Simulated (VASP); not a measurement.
Set up this calculation in VASP 6.6.1, as the native input.

* Task: relaxation of cell and atoms
* Functional: PBE
* Potentials or basis: VASP PAW PBE potentials, release 64 (Ni)
* Cutoff: 600 eV
* k mesh: 15 × 15 × 15
* Occupations: fermi-dirac, width 0.1 eV
* Spin: no spin polarisation
* Dipole correction: no
* Further INCAR settings: ALGO = Normal; EDIFF = 1e-07; IBRION = 2; EDIFFG = -0.01; NSW = 80; ISIF = 3

The structure of Ni lies in POSCAR:

```
Ni
1.0
    0.0000000000      1.7619400000      1.7619400000
    1.7619400000      0.0000000000      1.7619400000
    1.7619400000      1.7619400000      0.0000000000
Ni
1
Direct
    0.0000000000      0.0000000000      0.0000000000
```

The input as run:

INCAR

```
PREC = Accurate
ENCUT = 600
EDIFF = 1E-7
ISMEAR = -1
SIGMA = 0.1
LREAL = F
LASPH = T
NELM = 60
ALGO = Normal
ISIF = 3
LWAVE = F
LCHARG = F
GGA = PE
IBRION = 2
NSW = 80
EDIFFG = -0.01
```

KPOINTS

```
Automatic mesh
0
Gamma
  15 15 15
```

Potentials or basis: VASP PAW PBE potentials, release 64 (Ni).

The run is started by

```console
$ cat potpaw_PBE.64/Ni/POTCAR > POTCAR
$ mpirun -np 1 vasp_std > vasp.out
```

It gave:

```json
{
 "Relaxed volume": "10.85 Å³/atom",
 "Relaxed cell": "a = 2.485 Å, b = 2.485 Å, c = 2.485 Å, α = 60.00°, β = 60.00°, γ = 60.00°",
 "Space group after relaxing (to 0.05 Å)": "Fm-3m (No. 225)",
 "Energy gained by relaxing": "0.5 meV/atom",
 "Ionic steps": "3",
 "Pressure after relaxing": "0.0 GPa",
 "Band gap on the k mesh": "zero (band 5 reaches 9.39 eV, above the bottom of band 6 at 8.43 eV)"
}
```

Caveat: the run has no spin polarisation.

It took 12 s on 1 thread of Intel(R) Xeon(R) 6975P-C (Granite Rapids), with other jobs on the host, peak memory 0.14 GiB.
